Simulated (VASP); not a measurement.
# Al16Ru15 (a cell with a defect) in VASP: single point with PBE

Aim: the single point of Al16Ru15 (a cell with a defect) with PBE.

Program: VASP 6.6.1. These are calculated values, not measurements. Logs are shortened: lines on timing, memory, paths and dates and some standing lists are left out, and cuts for length are marked.

## 1. The cell of the first run

The cell holds a defect, 31 atoms: a = 8.495 Å, b = 8.495 Å, c = 8.495 Å, α = 60.00°, β = 60.00°, γ = 60.00°.

## 2. Single point, PBE

Input file INCAR:

```
SYSTEM = Al16Ru15
PREC     = Accurate       ! precision mode
ENCUT    = 520            ! plane-wave cutoff, eV
EDIFF    = 1E-6           ! SCF threshold, eV
ISMEAR   = 1              ! smearing method
SIGMA    = 0.1            ! smearing width, eV
LREAL    = Auto         
LASPH    = .True.         ! aspherical terms in the spheres
NELM     = 100            ! most SCF steps
ALGO     = Normal         ! electronic algorithm
ISIF     = 2              ! what is computed and relaxed
LWAVE    = .False.        ! write WAVECAR
LCHARG   = .True.         ! write CHGCAR
GGA      = PE             ! functional
LELF     = .True.         ! ELF
LVHAR    = .True.       
NBANDS   = 150            ! bands
```

Input file KPOINTS:

```
regular mesh
0
Gamma
  2 2 2
  0 0 0
```

Input file POSCAR:

```
Al16Ru15
1.0
    0.0000000000      6.0068828200      6.0068828200
    6.0068828200      0.0000000000      6.0068828200
    6.0068828200      6.0068828200      0.0000000000
Al Ru
16 15
Direct
    0.0011800630      0.0028265076     -0.0095634461
    0.2486142222      0.2502010685      0.2271473476
    0.0010941615      0.0027311170      0.5052420017
    0.2486580053      0.2502503453      0.7738002620
    0.0035738170      0.4988744728     -0.0014334390
    0.2557636042      0.7381906944      0.2527557213
   -0.0247633431      0.5236380656      0.5002139363
    0.2437522995      0.7601437612      0.7478037502
    0.4972180396      0.0052325808     -0.0014387662
    0.7365633112      0.2574687315      0.2527170157
    0.5218977286     -0.0230439821      0.5002194300
    0.7584957351      0.2454459400      0.7477855211
    0.4962513985      0.4978838592      0.0123376803
    0.7503980242      0.7520529591      0.2517996514
    0.4960999056      0.4977326992      0.4932541701
    0.7503879525      0.7520537083      0.7452991234
    0.1169629941      0.1186300818      0.1320548484
    0.3178369809      0.3196024556      0.4312405581
    0.3826254929      0.3843107264      0.8664361626
    0.1239733689      0.6248066780      0.1257523282
    0.3757667775      0.8779641884      0.3731561056
    0.1238684892      0.6248949101      0.6250452377
    0.3758153884      0.8780903770      0.8724573389
    0.6231474148      0.1256314669      0.1257771331
    0.8763631084      0.3774058140      0.3731480315
    0.6232371452      0.1255312485      0.6250167703
    0.8764863004      0.3774659117      0.8724309525
    0.6241704911      0.6258390770      0.1247870189
    0.8826341647      0.8843618494      0.3663166181
    0.6169133994      0.6186141151      0.6320165739
    0.8729464445      0.8746303461      0.8760337362
```

Potentials or basis: VASP PAW PBE potentials, release 64 (Al, Ru_pv).

Run with:

```
cat potpaw_PBE.64/Al/POTCAR potpaw_PBE.64/Ru_pv/POTCAR > POTCAR
mpirun -np 1 vasp_std > vasp.out
```

OUTCAR:

```text
SYSTEM = Al16Ru15
   PREC = Accurate
   ENCUT = 520
   EDIFF = 1E-6
   ISMEAR = 1
   LREAL = Auto
   LASPH = .True.
   NELM = 100
   ISIF = 2
   GGA = PE

 ion  position               nearest neighbor table
   1  0.001  0.003  0.990-  31 2.57  17 2.59  23 2.60  27 2.60  29 2.61  20 2.62  24 2.62   8 2.92
                            12 2.92   4 2.98  14 3.01   6 3.11  10 3.11
   2  0.249  0.250  0.227-  18 2.47  17 2.49  19 2.51  21 2.59  25 2.59  24 2.61  20 2.61   9 2.85
                             5 2.85   3 2.98  13 2.99  11 3.28   7 3.28
   3  0.001  0.003  0.505-  31 2.57  17 2.59  21 2.60  25 2.60  29 2.61  22 2.62  26 2.62   8 2.91
                            12 2.91   2 2.98  16 3.01   6 3.11  10 3.11
   4  0.249  0.250  0.774-  18 2.47  17 2.49  19 2.51  23 2.59  27 2.59  26 2.61  22 2.61   9 2.85
                             5 2.85   1 2.98  15 2.99  11 3.29   7 3.29
   5  0.004  0.499  0.999-  20 2.59  22 2.59  25 2.60  27 2.60  31 2.61  19 2.63  28 2.63  17 2.64
                             4 2.85   2 2.85   8 3.01  14 3.04  16 3.04  10 3.06
   6  0.256  0.738  0.253-  28 2.56  20 2.58  22 2.58  29 2.59  21 2.64  23 2.64  17 2.64  13 2.89
                            15 2.89  18 2.96   7 2.99   9 3.06   1 3.11   3 3.11
   7  0.975  0.524  0.500-  18 2.47  30 2.49  29 2.51  25 2.59  27 2.59  20 2.61  22 2.61  14 2.85
                            16 2.85  12 2.98   6 2.99   2 3.28   4 3.29
   8  0.244  0.760  0.748-  31 2.57  30 2.59  21 2.60  23 2.60  19 2.61  22 2.62  20 2.62   3 2.91
                             1 2.92  11 2.98   5 3.01  15 3.11  13 3.11
   9  0.497  0.005  0.999-  24 2.59  26 2.59  21 2.60  23 2.60  31 2.61  19 2.63  28 2.63  17 2.64
                             4 2.85   2 2.85  12 3.01  14 3.04  16 3.04   6 3.06
  10  0.737  0.257  0.253-  28 2.56  24 2.58  26 2.58  29 2.59  25 2.64  27 2.64  17 2.64  13 2.89
                            15 2.89  18 2.96  11 2.99   5 3.06   1 3.11   3 3.11
  11  0.522  0.977  0.500-  18 2.47  30 2.49  29 2.51  21 2.59  23 2.59  24 2.60  26 2.61  14 2.85
                            16 2.85   8 2.98  10 2.99   2 3.28   4 3.29
  12  0.758  0.245  0.748-  31 2.57  30 2.59  25 2.60  27 2.60  19 2.61  26 2.62  24 2.62   3 2.91
                             1 2.92   7 2.98   9 3.01  15 3.11  13 3.11
  13  0.496  0.498  0.012-  28 2.56  24 2.58  20 2.58  19 2.59  23 2.64  27 2.64  30 2.64  10 2.89
                             6 2.89  18 2.96   2 2.99  16 3.06  12 3.11   8 3.11
  14  0.750  0.752  0.252-  20 2.59  24 2.59  21 2.60  25 2.60  31 2.61  29 2.63  28 2.63  30 2.64
                             7 2.85  11 2.85   1 3.01   5 3.04   9 3.04  15 3.06
  15  0.496  0.498  0.493-  28 2.56  26 2.58  22 2.58  19 2.59  21 2.64  25 2.64  30 2.64  10 2.89
                             6 2.89  18 2.96   4 2.99  14 3.06  12 3.11   8 3.11
  16  0.750  0.752  0.745-  26 2.59  22 2.59  23 2.60  27 2.60  31 2.61  29 2.63  28 2.63  30 2.64
                             7 2.85  11 2.85   3 3.01   9 3.04   5 3.04  13 3.06
  17  0.117  0.119  0.132-   4 2.49   2 2.49   3 2.59   1 2.59   5 2.64   9 2.64  10 2.64   6 2.64
                            29 2.81  25 3.00  21 3.00  27 3.01  23 3.01  19 3.19
  18  0.318  0.320  0.431-   4 2.47   7 2.47  11 2.47   2 2.47  15 2.96   6 2.96  10 2.96  13 2.96
                            22 3.07  26 3.07  20 3.07  24 3.07
  19  0.383  0.384  0.866-   4 2.51   2 2.51  13 2.59  15 2.59   8 2.61  12 2.61   5 2.63   9 2.63
                            30 2.81  20 3.00  24 3.00  22 3.01  26 3.01  17 3.19
  20  0.124  0.625  0.126-   6 2.58  13 2.58   5 2.59  14 2.59   7 2.61   2 2.61   8 2.62   1 2.62
                            25 2.97  19 3.00  29 3.01  31 3.01  23 3.03  18 3.07
  21  0.376  0.878  0.373-  11 2.59   2 2.59   9 2.60  14 2.60   8 2.60   3 2.60   6 2.64  15 2.64
                            24 2.97  17 3.00  30 3.01  28 3.01  22 3.03
  22  0.124  0.625  0.625-  15 2.58   6 2.58  16 2.59   5 2.59   4 2.61   7 2.61   3 2.62   8 2.62
                            27 2.97  29 3.01  19 3.01  31 3.01  21 3.03  18 3.07
  23  0.376  0.878  0.872-   4 2.59  11 2.59  16 2.60   9 2.60   1 2.60   8 2.60  13 2.64   6 2.64
                            26 2.97  30 3.00  17 3.01  28 3.01  20 3.03
  24  0.623  0.126  0.126-  10 2.58  13 2.58   9 2.59  14 2.59  11 2.60   2 2.61  12 2.62   1 2.62
                            21 2.97  19 3.00  29 3.01  31 3.01  27 3.03  18 3.07
  25  0.876  0.377  0.373-   7 2.59   2 2.59   5 2.60  14 2.60  12 2.60   3 2.60  10 2.64  15 2.64
                            20 2.97  17 3.00  30 3.01  28 3.01  26 3.03
  26  0.623  0.126  0.625-  15 2.58  10 2.58  16 2.59   9 2.59   4 2.61  11 2.61   3 2.62  12 2.62
                            23 2.97  29 3.00  19 3.01  31 3.01  25 3.03  18 3.07
  27  0.876  0.377  0.872-   4 2.59   7 2.59  16 2.60   5 2.60   1 2.60  12 2.60  13 2.64  10 2.64
                            22 2.97  30 3.01  17 3.01  28 3.01  24 3.03
  28  0.624  0.626  0.125-  13 2.56  10 2.56   6 2.56  15 2.56   9 2.63   5 2.63  14 2.63  16 2.63
                            31 2.99  21 3.01  25 3.01  23 3.01  27 3.01
  29  0.883  0.884  0.366-   7 2.51  11 2.51  10 2.59   6 2.59   3 2.61   1 2.61  16 2.63  14 2.63
                            17 2.81  26 3.00  22 3.01  24 3.01  20 3.01  30 3.19
  30  0.617  0.619  0.632-   7 2.49  11 2.49   8 2.59  12 2.59  16 2.64  14 2.64  13 2.64  15 2.64
                            19 2.81  23 3.00  27 3.01  21 3.01  25 3.01  29 3.19
  31  0.873  0.875  0.876-   3 2.57   8 2.57  12 2.57   1 2.57   9 2.61   5 2.61  14 2.61  16 2.61
                            28 2.99  22 3.01  26 3.01  24 3.01  20 3.01

  LATTYP: Found a face centered cubic cell.
 ALAT       =    12.0137656400

  Lattice vectors:

 A1 = (   0.0000000000,   6.0068828200,   6.0068828200)
 A2 = (   6.0068828200,   0.0000000000,   6.0068828200)
 A3 = (   6.0068828200,   6.0068828200,   0.0000000000)

Analysis of symmetry for initial positions (statically):
=====================================================================
 Subroutine PRICEL returns:
 Original cell was already a primitive cell.

[... 137 lines left out ...]
  0.500000  0.000000  0.000000      1.000000
  0.000000  0.500000  0.000000      1.000000
  0.000000  0.000000  0.500000      1.000000
  0.500000  0.500000  0.500000      1.000000
  0.500000  0.500000  0.000000      1.000000
  0.000000  0.500000  0.500000      1.000000
  0.500000  0.000000  0.500000      1.000000
   k-points           NKPTS =      8   k-points in BZ     NKDIM =      8   number of bands    NBANDS=    150
   number of dos      NEDOS =    301   number of ions     NIONS =     31
   total plane-waves  NPLWV = 262144
   dimension x,y,z NGX =    64 NGY =   64 NGZ =   64
   dimension x,y,z NGXF=   128 NGYF=  128 NGZF=  128
   ions per type =              16  15
   NGX,Y,Z   is equivalent  to a cutoff of  12.52, 12.52, 12.52 a.u.
   NGXF,Y,Z  is equivalent  to a cutoff of  25.05, 25.05, 25.05 a.u.
 SYSTEM =  Al16Ru15
   PREC   = accura    normal or accurate (medium, high low for compatibility)
   ISTART =      0    job   : 0-new  1-cont  2-samecut
   ICHARG =      2    charge: 1-file 2-atom 10-const
   ISPIN  =      1    spin polarized calculation?
   LNONCOLLINEAR =      F non collinear calculations
   LSORBIT =      F    spin-orbit coupling
   LASPH  =      T    aspherical Exc in radial PAW
   ENCUT  =  520.0 eV  38.22 Ry    6.18 a.u.  15.80 15.80 15.80*2*pi/ulx,y,z
   NELM   =    100;   NELMIN=  2; NELMDL= -5     # of ELM steps
   EDIFF  = 0.1E-05   stopping-criterion for ELM
   LREAL  =      T    real-space projection
   EDIFFG = 0.1E-04   stopping-criterion for IOM
   NSW    =      0    number of steps for IOM
   IBRION =     -1    ionic relax: 0-MD 1-quasi-New 2-CG
   NFREE  =      0    steps in history (QN), initial steepest desc. (CG)
   ISIF   =      2    stress and relaxation
   ISYM   =      2    0-nonsym 1-usesym 2-fastsym
   POTIM  = 0.5000    time-step for ionic-motion
   TEBEG  =    0.0;   TEEND  =   0.0 temperature during run
   PSTRESS=    0.0 pullay stress
   NELECT =     258.0000    total number of electrons
   NUPDOWN=      -1.0000    fix difference up-down
   EMIN   =  10.00;   EMAX   =-10.00  energy-range for DOS
   EFERMI =   0.00;   METHOD = LEGACY
   ISMEAR =     1;   SIGMA  =   0.10  broadening in eV -4-tet -1-fermi 0-gaus
   EFERMI_NEDOS =   21; number of points for ismear=-14 and -15
   IALGO  =     38    algorithm
   IMIX   =      4    mixing-type and parameters
     AMIX     =   0.40;   BMIX     =  1.00
     AMIX_MAG =   1.60;   BMIX_MAG =  1.00
  volume/ion in A,a.u.               =      13.98        94.37
  Fermi-wavevector in a.u.,A,eV,Ry     =   1.377069  2.602282 25.800972  1.896318
  Thomas-Fermi vector in A             =   2.502256
   LORBIT       =      0    0 simple, 1 ext, 2 COOP (PROOUT), +10 PAW based schemes
   GGA     = PE    functional components
   LHFCALC =     F    Hartree Fock is set to
   AEXX    =    0.0000 exact exchange contribution
   IVDW    =     0    specifies the selected vdW correction
   LEPSILON=     F    determine dielectric tensor
   LRPA    =     F    only Hartree local field effects (RPA)
 non-spin polarized calculation
 Methfessel and Paxton  Order N= 1 SIGMA  =   0.10
  energy-cutoff  :      520.00
  volume of cell :      433.49
 maximum number of plane-waves:     11708
 NGX is ok and might be reduce to    64

 number of electron     258.0000048 magnetization

 Free energy of the ion-electron system (eV)
  ---------------------------------------------------
  ext. energy  EPLUGINS =         0.00000000
  ---------------------------------------------------
  free energy    TOTEN  =      -216.69534359 eV

  energy without entropy =     -216.69650777  energy(sigma->0) =     -216.69573165

 E-fermi :  10.1000     XC(G=0): -12.2499

 val. band max:       10.0575122342   @ k =   0.5000   0.5000   0.0000
 cond. band min:      10.1396069264   @ k =   0.5000   0.5000   0.5000
 fundamental gap:      0.0820946922
 Fermi energy:        10.0999662898

 k-point     1 :       0.0000    0.0000    0.0000
  band No.  band energies     occupation
      1     -31.8886      2.00000
      2     -31.8455      2.00000
      3     -31.8455      2.00000
      4     -31.8321      2.00000
      5     -31.8319      2.00000
      6     -31.8274      2.00000
[... 1141 lines left out ...]
    140      12.1938      0.00000
    141      12.1988      0.00000
 [bands above 141 left out]

------------------------ aborting loop because EDIFF is reached ----------------------------------------

  FORCE on cell =-STRESS in cart. coord.  units (eV):
  Direction    XX          YY          ZZ          XY          YZ          ZX
  --------------------------------------------------------------------------------------
  -------------------------------------------------------------------------------------
  Total        0.6026387      0.6045933     -4.4506800     -0.0026815      0.0006912      0.0054488
  in kB        2.2273586      2.2345828    -16.4497565     -0.0099110      0.0025547      0.0201390
  external PRESSURE =      -3.9959384 kB  Pullay stress =       0.0000000 kB

 VOLUME and BASIS-vectors are now :
 -----------------------------------------------------------------------------
  energy-cutoff  :      520.00
  volume of cell :      433.49
      direct lattice vectors                 reciprocal lattice vectors
     0.000000000  6.006882820  6.006882820    -0.083237848  0.083237848  0.083237848
     6.006882820  0.000000000  6.006882820     0.083237848 -0.083237848  0.083237848
     6.006882820  6.006882820  0.000000000     0.083237848  0.083237848 -0.083237848

 POSITION                                       TOTAL-FORCE (eV/Angst)
 -----------------------------------------------------------------------------------
      5.96641      5.95652      0.02407         0.102097      0.100883     -0.129571
      2.86738      2.85784      2.99633         0.148049      0.144820     -0.100859
      3.05133      3.04150      0.02298        -0.100457     -0.101526     -0.123649
      6.15135      6.14179      2.99688        -0.143891     -0.145976     -0.101345
      8.99495      6.01974      3.01815        -0.021203      0.022256     -0.042543
      5.95250      3.05462      5.97057         0.063035     -0.061408     -0.064675
[... 23 lines left out ...]
      7.51239      7.50218      7.42167        -0.004021     -0.003047      0.065991
     10.51603     10.50592     10.49749        -0.000761      0.000243     -0.086696
 -----------------------------------------------------------------------------------
    total drift:                               -0.006006      0.007779      0.003979

  FREE ENERGIE OF THE ION-ELECTRON SYSTEM (eV)
  ---------------------------------------------------
  free  energy   TOTEN  =      -216.6953435938 eV

  energy  without entropy=     -216.6965077734  energy(sigma->0) =     -216.69573165
```

Wall time 32 min (1 thread of Intel Xeon Platinum 8259CL at 2.50GHz (Skylake/Cascade Lake), shared host); peak memory 0.75 GiB.

What came out:

- Free energy: -216.6953 eV
- Pressure: -0.4 GPa
- Largest force: 2.252 eV/Å
- Band gap on the k mesh: zero (bands 129 and 130 overlap by 0.54 eV)

Forces on the atoms (eV/Å):
```
Al   0.102  0.101 -0.130
Al   0.148  0.145 -0.101
Al  -0.100 -0.102 -0.124
Al  -0.144 -0.146 -0.101
Al  -0.021  0.022 -0.043
Al   0.063 -0.061 -0.065
Al  -0.141  0.148 -0.101
Al  -0.100  0.102 -0.127
Al   0.021 -0.021 -0.041
Al  -0.061  0.063 -0.066
Al   0.147 -0.140 -0.101
Al   0.101 -0.101 -0.129
Al  -0.063 -0.064 -0.069
Al   0.016  0.019 -0.042
Al   0.064  0.061 -0.063
Al  -0.017 -0.017 -0.043
Ru  -0.004 -0.002  0.063
Ru  -0.008 -0.003  2.252
Ru  -0.003 -0.002 -0.182
Ru   0.002 -0.046 -0.007
Ru  -0.046  0.001 -0.109
Ru   0.042  0.002 -0.009
Ru   0.005  0.047 -0.112
Ru  -0.049  0.002 -0.005
Ru   0.004 -0.048 -0.110
Ru   0.002  0.044 -0.008
Ru   0.047  0.002 -0.113
Ru  -0.001  0.001 -0.108
Ru  -0.003 -0.002 -0.186
Ru  -0.004 -0.003  0.066
Ru  -0.001  0.000 -0.087
```

Levels at points of the mesh, in eV from the Fermi level:
```tsv
k point	band 126	band 127	band 128	band 129	band 130	band 131	band 132	band 133	band 134	band 135
(0.00, 0.00, 0.00)	-0.36	-0.36	-0.25	-0.25	-0.06	0.18	0.35	0.35	0.38	0.53
(0.50, 0.00, 0.00)	-0.32	-0.27	-0.22	-0.12	-0.08	0.04	0.05	0.10	0.43	0.74
(0.00, 0.50, 0.00)	-0.32	-0.27	-0.22	-0.12	-0.08	0.04	0.05	0.10	0.43	0.74
(0.00, 0.00, 0.50)	-0.32	-0.27	-0.22	-0.12	-0.08	0.04	0.05	0.10	0.43	0.74
(0.50, 0.50, 0.50)	-0.32	-0.26	-0.22	-0.12	-0.08	0.04	0.05	0.10	0.43	0.74
(0.50, 0.50, 0.00)	-0.36	-0.04	0.17	0.45	0.53	0.53	0.62	0.63	1.11	1.37
(0.00, 0.50, 0.50)	-0.39	-0.23	0.24	0.35	0.47	0.54	0.78	0.81	1.09	1.52
(0.50, 0.00, 0.50)	-0.39	-0.23	0.24	0.35	0.47	0.54	0.78	0.81	1.09	1.52
```

Caveat: the k points lie up to 0.45 Å⁻¹ apart, too coarse for converged energies and pressures of a metal.

The gap in the log of VASP goes by the Fermi energy; the results here count the filled bands.